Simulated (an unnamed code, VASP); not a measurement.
# Ba2SeS: VASP beside the unnamed code

Contents of POSCAR:

```
Ba2SeS
1.0
    2.2865370102      1.3201327584      7.4731883831
   -2.2865370102      1.3201327584      7.4731883831
    0.0000000000     -2.6402655167      7.4731883831
S Se Ba
1 1 2
Direct
    1.0000000000      0.0000000000      0.0000000000
    0.5000000000      0.5000000000      0.5000000000
    0.2526674855      0.2526674855      0.2526674855
    0.7473325145      0.7473325145      0.7473325145
```

INCAR.step1

```
ALGO = Normal
EDIFF = 1E-4
ENCUT = 520
GGA = PE
ISMEAR = 0
LASPH = True
LCHARG = False
LREAL = False
LWAVE = True
NBANDS = 24
NELM = 100
PREC = Accurate
SIGMA = 0.01
```

The input INCAR.step2:

```
ALGO = Normal
EDIFF = 1E-6
ENCUT = 520
ISIF = 2
ISMEAR = 0
ISTART = 1
LASPH = True
LCHARG = True
LELF = True
LMIXTAU = True
LREAL = False
LVHAR = True
LWAVE = False
METAGGA = R2SCAN
NBANDS = 24
NELM = 100
PREC = Accurate
SIGMA = 0.01
```

KPOINTS

```
k-points
0
Gamma
  6 6 6
```

Input for the unnamed code:

```yaml
crystal:
  lattice:
    - [2.2865370102, 1.3201327584, 7.4731883831]
    - [-2.2865370102, 1.3201327584, 7.4731883831]
    - [0.0, -2.6402655167, 7.4731883831]
  atoms:
    - { symbol: S, position: [1.0, 0.0, 0.0] }
    - { symbol: Se, position: [0.5, 0.5, 0.5] }
    - { symbol: Ba, position: [0.2526674855, 0.2526674855, 0.2526674855] }
    - { symbol: Ba, position: [0.7473325145, 0.7473325145, 0.7473325145] }
kpoints:
  mp_grid: { grid: [6, 6, 6] }
hamiltonian:
  xc: r2scan
scf:
  occupations: { method: fixed }
  n_extra_bands: 5
output:
  forces: true
  stress: true
  eigenvalues: true
```

Alike in both runs: task single point; functional r2SCAN; k mesh 6 × 6 × 6; no spin polarisation.

|  | VASP | unnamed code |
| --- | --- | --- |
| version | VASP 6.6.1 | unnamed code |
| potentials or method | VASP PAW PBE potentials, release 64 (S, Se, Ba_sv) | plane waves, PAW |
| plane-wave cutoff (eV) | 520 | 500 |
| occupations | gaussian, width 0.01 eV | fixed |
| valence electrons in the cell | 32 | 42 |

```tsv
	VASP	unnamed code	unnamed code less VASP
gap on the k mesh at the Fermi level (eV)	2.30	2.39	+0.088
pressure (GPa)	1.9	1.4	-0.57
rms of the force components (eV/Å)	0.004	0.005	+0.0006
```

VASP's potentials were made for PBE, not for r2SCAN. Atom by atom the forces differ by 0.001 eV/Å (rms over components). VASP's potentials hold 32 valence electrons a cell and the unnamed code's 42, so a difference there can come from the potentials and not from the codes.

Spin-orbit coupling is off throughout.

How long it took:

- unnamed code: 7.3 s of wall time on 2 threads of an Arm Neoverse V2, started by `dft run input.yaml --threads 2 --pin off --max-ram 2764MiB --backend cpu --events-out ev --progress --plain --runs-dir out`.

Each time is that of a single run on a host shared with other jobs, which can slow it. A run may also have computed things that aren't shown. The unnamed code was a development build.
